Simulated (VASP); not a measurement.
# Fe (Fd-3m) in VASP: a series of runs, part 2 of 2

VASP 6.6.1. The steps go on from the part before.

## Step 3: Electric field gradients, PBE, collinear spin, ferromagnetic start (14.17 Å³/atom)

This run uses another cell than the first one, of 14.17 Å³/atom.

INCAR

```
SYSTEM = Fe
ALGO = Normal ; EDIFF = 1E-8
ENCUT = 520 ; GGA = PE
ISIF = 2 ; ISMEAR = -1
ISPIN = 2 ; LASPH = .TRUE.
LCHARG = .FALSE. ; LEFG = .TRUE.
LMAXMIX = 4 ; LORBIT = 11
LREAL = .FALSE. ; LWAVE = .FALSE.
MAGMOM = 3 3 ; NBANDS = 19
NELM = 150 ; PREC = Accurate
SIGMA = 0.03
```

KPOINTS

```
k-points
0
G
  13 13 13
  0 0 0
```

POSCAR

```
Fe
1.0
    0.0000000000      2.4197996155      2.4197996155
    2.4197996155      0.0000000000      2.4197996155
    2.4197996155      2.4197996155      0.0000000000
Fe
2
Direct
    0.0000000000      0.0000000000      0.0000000000
    0.2500000000      0.2500000000      0.2500000000
```

Potentials or basis: VASP PAW PBE potentials, release 64 (Fe).

Run with:

```console
$ cat potpaw_PBE.64/Fe/POTCAR > POTCAR
$ mpirun -np 1 vasp_std > vasp.out
```

OUTCAR:

```text
SYSTEM = Fe
   EDIFF = 1E-8
   ENCUT = 520
   GGA = PE
   ISIF = 2
   ISMEAR = -1
   ISPIN = 2
   LASPH = .TRUE.
   LORBIT = 11
   LREAL = .FALSE.
   NELM = 150
   PREC = Accurate

 ion  position               nearest neighbor table
   1  0.000  0.000  0.000-   2 2.10   2 2.10   2 2.10   2 2.10
   2  0.250  0.250  0.250-   1 2.10   1 2.10   1 2.10   1 2.10

  LATTYP: Found a face centered cubic cell.
 ALAT       =     4.8395992310

  Lattice vectors:

 A1 = (   0.0000000000,   2.4197996155,   2.4197996155)
 A2 = (   2.4197996155,   0.0000000000,   2.4197996155)
 A3 = (   2.4197996155,   2.4197996155,   0.0000000000)

Analysis of symmetry for initial positions (statically):
=====================================================================
[... 1304 lines left out ...]
----------------------------------------------------------------------
 ion       V_xx      V_yy      V_zz     asymmetry (V_yy - V_xx)/ V_zz
----------------------------------------------------------------------
   1      -0.001    -0.001     0.003       0.000
   2      -0.001    -0.001     0.003       0.000
----------------------------------------------------------------------

           NMR quadrupolar parameters

 Cq : quadrupolar parameter    Cq=e*Q*V_zz/h
 eta: asymmetry parameters     (V_yy - V_xx)/ V_zz
 Q  : nuclear electric quadrupole moment in mb (millibarn)
----------------------------------------------------------------------
 ion       Cq(MHz)       eta       Q (mb)
----------------------------------------------------------------------
   1       0.000       0.000       1.000
   2       0.000       0.000       1.000
----------------------------------------------------------------------

 total charge

# of ion       s       p       d       tot
------------------------------------------
    1        0.592   0.449   6.481   7.521
    2        0.592   0.449   6.481   7.521
--------------------------------------------------
tot          1.183   0.898  12.962  15.043

 magnetization (x)

# of ion       s       p       d       tot
------------------------------------------
    1        0.000   0.000  -0.000  -0.000
    2        0.000   0.000  -0.000  -0.000
--------------------------------------------------
tot          0.000   0.000  -0.000  -0.000
```

OSZICAR:

```text
N       E                     dE             d eps       ncg     rms          rms(c)
DAV:   1     0.897477171617E+02    0.89748E+02   -0.75630E+03  6576   0.107E+03
DAV:   2    -0.982258264986E+01   -0.99570E+02   -0.87619E+02  6399   0.200E+02
DAV:   3    -0.136511325094E+02   -0.38285E+01   -0.36726E+01  7062   0.529E+01
DAV:   4    -0.136873164023E+02   -0.36184E-01   -0.36164E-01  7333   0.490E+00
DAV:   5    -0.136877810820E+02   -0.46468E-03   -0.46467E-03  7137   0.512E-01    0.178E+01
DAV:   6    -0.141055435295E+02   -0.41776E+00   -0.56705E+00  7706   0.430E+01    0.304E+00
DAV:   7    -0.139888582487E+02    0.11669E+00   -0.62438E-01  7699   0.148E+01    0.251E+00
DAV:   8    -0.139925202020E+02   -0.36620E-02   -0.18716E-02  8594   0.222E+00    0.102E+00
DAV:   9    -0.139956574611E+02   -0.31373E-02   -0.57128E-03  9000   0.118E+00    0.579E-01
DAV:  10    -0.139958699971E+02   -0.21254E-03   -0.16908E-03  9434   0.669E-01    0.114E-01
DAV:  11    -0.139959314175E+02   -0.61420E-04   -0.13109E-04  7639   0.157E-01    0.323E-02
DAV:  12    -0.139959376092E+02   -0.61917E-05   -0.81009E-06  8886   0.366E-02    0.128E-02
DAV:  13    -0.139959356705E+02    0.19388E-05   -0.17294E-06  8707   0.193E-02    0.598E-03
DAV:  14    -0.139959358658E+02   -0.19528E-06   -0.16845E-07  6951   0.464E-03    0.228E-03
DAV:  15    -0.139959360244E+02   -0.15866E-06   -0.44566E-08  8864   0.340E-03    0.376E-04
DAV:  16    -0.139959360127E+02    0.11681E-07   -0.55716E-09  3758   0.723E-04    0.911E-05
DAV:  17    -0.139959360235E+02   -0.10798E-07   -0.10985E-09  3644   0.424E-04    0.120E-04
DAV:  18    -0.139959360256E+02   -0.20966E-08   -0.10098E-10  3576   0.128E-04
   1 F= -.13995936E+02 E0= -.13992528E+02  d E =-.681667E-02  mag=     0.0000
```

Wall time 60 s (1 thread of Intel Xeon 6975P-C (Granite Rapids), shared host); peak memory 0.2 GiB.

What came out:

```
Free energy                                           : -13.9959 eV
Pressure                                              : 1.7 GPa
Band gap on the k mesh                                : zero (filled and empty bands overlap)
Net moment                                            : 0.00 μB per cell
Largest electric field gradient by atom               : under 0.05 V/Å² on every atom
Valence electrons inside the program's atomic spheres : Fe 7.52
```

Levels at points of the mesh, in eV from the Fermi level:
Spin up:
```csv
k point,band 5,band 6,band 7,band 8,band 9,band 10,band 11,band 12
"(0.00, 0.00, 0.00)",-2.48,-2.48,-0.39,-0.39,-0.39,1.28,1.28,14.51
```
Spin down:
```
           k point  band 5  band 6  band 7  band 8  band 9  band 10  band 11  band 12
(0.00, 0.00, 0.00)   -2.48   -2.48   -0.39   -0.39   -0.39     1.28     1.28    14.51
```

Caveat: the moments typed at the start vanished in this run.

## Step 4: Electric field gradients, PBE, collinear spin, ferromagnetic start

This run uses another cell than the first one, of 14.46 Å³/atom.

INCAR

```
SYSTEM = Fe
PREC = Accurate ; ENCUT = 520
EDIFF = 1E-8 ; ISMEAR = -1
SIGMA = 0.03 ; LREAL = .FALSE.
LASPH = .TRUE. ; NELM = 150
ALGO = Normal ; ISIF = 2
LWAVE = .FALSE. ; LCHARG = .FALSE.
ISPIN = 2 ; MAGMOM = 3 3
LORBIT = 11 ; LMAXMIX = 4
GGA = PE ; LEFG = .TRUE.
NBANDS = 19
```

KPOINTS

```
Automatic mesh
0
G
  13 13 13
  0 0 0
```

POSCAR

```
Fe
1.0
    0.0000000000      2.4361501089      2.4361501089
    2.4361501089      0.0000000000      2.4361501089
    2.4361501089      2.4361501089      0.0000000000
Fe
2
Direct
    0.0000000000      0.0000000000      0.0000000000
    0.2500000000      0.2500000000      0.2500000000
```

Potentials or basis: VASP PAW PBE potentials, release 64 (Fe).

Run with:

```console
$ cat potpaw_PBE.64/Fe/POTCAR > POTCAR
$ mpirun -np 1 vasp_std > vasp.out
```

OUTCAR:

```text
SYSTEM = Fe
   PREC = Accurate
   ENCUT = 520
   EDIFF = 1E-8
   ISMEAR = -1
   LREAL = .FALSE.
   LASPH = .TRUE.
   NELM = 150
   ISIF = 2
   ISPIN = 2
   LORBIT = 11
   GGA = PE

 ion  position               nearest neighbor table
   1  0.000  0.000  0.000-   2 2.11   2 2.11   2 2.11   2 2.11
   2  0.250  0.250  0.250-   1 2.11   1 2.11   1 2.11   1 2.11

  LATTYP: Found a face centered cubic cell.
 ALAT       =     4.8723002178

  Lattice vectors:

 A1 = (   0.0000000000,   2.4361501089,   2.4361501089)
 A2 = (   2.4361501089,   0.0000000000,   2.4361501089)
 A3 = (   2.4361501089,   2.4361501089,   0.0000000000)

Analysis of symmetry for initial positions (statically):
[... 1304 lines left out ...]
 (convention: |V_zz| > |V_xx| > |V_yy|)
----------------------------------------------------------------------
 ion       V_xx      V_yy      V_zz     asymmetry (V_yy - V_xx)/ V_zz
----------------------------------------------------------------------
   1      -0.001    -0.001     0.002       0.000
   2      -0.001    -0.001     0.002       0.000
----------------------------------------------------------------------

           NMR quadrupolar parameters

 Cq : quadrupolar parameter    Cq=e*Q*V_zz/h
 eta: asymmetry parameters     (V_yy - V_xx)/ V_zz
 Q  : nuclear electric quadrupole moment in mb (millibarn)
----------------------------------------------------------------------
 ion       Cq(MHz)       eta       Q (mb)
----------------------------------------------------------------------
   1       0.000       0.000       1.000
   2       0.000       0.000       1.000
----------------------------------------------------------------------

 total charge

# of ion       s       p       d       tot
------------------------------------------
    1        0.584   0.437   6.461   7.482
    2        0.584   0.437   6.461   7.482
--------------------------------------------------
tot          1.168   0.873  12.922  14.964

 magnetization (x)

# of ion       s       p       d       tot
------------------------------------------
    1        0.000   0.000  -0.000  -0.000
    2        0.000   0.000  -0.000  -0.000
--------------------------------------------------
tot          0.000   0.000  -0.000  -0.000
```

OSZICAR:

```text
N       E                     dE             d eps       ncg     rms          rms(c)
DAV:   1     0.895098387147E+02    0.89510E+02   -0.74664E+03  6584   0.105E+03
DAV:   2    -0.100135992186E+02   -0.99523E+02   -0.87531E+02  6399   0.200E+02
DAV:   3    -0.137245738128E+02   -0.37110E+01   -0.35652E+01  7077   0.521E+01
DAV:   4    -0.137590651220E+02   -0.34491E-01   -0.34473E-01  7329   0.475E+00
DAV:   5    -0.137595136027E+02   -0.44848E-03   -0.44847E-03  7205   0.500E-01    0.175E+01
DAV:   6    -0.141179941789E+02   -0.35848E+00   -0.60298E+00  7722   0.439E+01    0.325E+00
DAV:   7    -0.139867928982E+02    0.13120E+00   -0.68060E-01  7706   0.154E+01    0.253E+00
DAV:   8    -0.139909973945E+02   -0.42045E-02   -0.19192E-02  8538   0.220E+00    0.107E+00
DAV:   9    -0.139953749538E+02   -0.43776E-02   -0.63219E-03  8903   0.126E+00    0.616E-01
DAV:  10    -0.139962341440E+02   -0.85919E-03   -0.21205E-03  9435   0.754E-01    0.918E-02
DAV:  11    -0.139962449848E+02   -0.10841E-04   -0.14713E-04  7439   0.145E-01    0.365E-02
DAV:  12    -0.139962436709E+02    0.13139E-05   -0.38067E-06  7107   0.188E-02    0.115E-02
DAV:  13    -0.139962422562E+02    0.14147E-05   -0.76429E-07  7410   0.120E-02    0.332E-03
DAV:  14    -0.139962423659E+02   -0.10967E-06   -0.47740E-08  7038   0.188E-03    0.165E-03
DAV:  15    -0.139962425427E+02   -0.17683E-06   -0.76452E-09  5744   0.847E-04    0.502E-04
DAV:  16    -0.139962425847E+02   -0.42019E-07   -0.17775E-09  3950   0.464E-04    0.126E-04
DAV:  17    -0.139962425824E+02    0.23488E-08   -0.30437E-10  3678   0.180E-04
   1 F= -.13996243E+02 E0= -.13992713E+02  d E =-.705910E-02  mag=    -0.0000
```

Wall time 55 s (1 thread of Intel Xeon 6975P-C (Granite Rapids), shared host); peak memory 0.21 GiB.

Results:

- Free energy: -13.9962 eV
- Pressure: -1.4 GPa
- Band gap on the k mesh: zero (filled and empty bands overlap)
- Net moment: 0.00 μB per cell
- Largest electric field gradient by atom: under 0.05 V/Å² on every atom
- Valence electrons inside the program's atomic spheres: Fe 7.48

Caveat: the moments typed at the start vanished in this run.
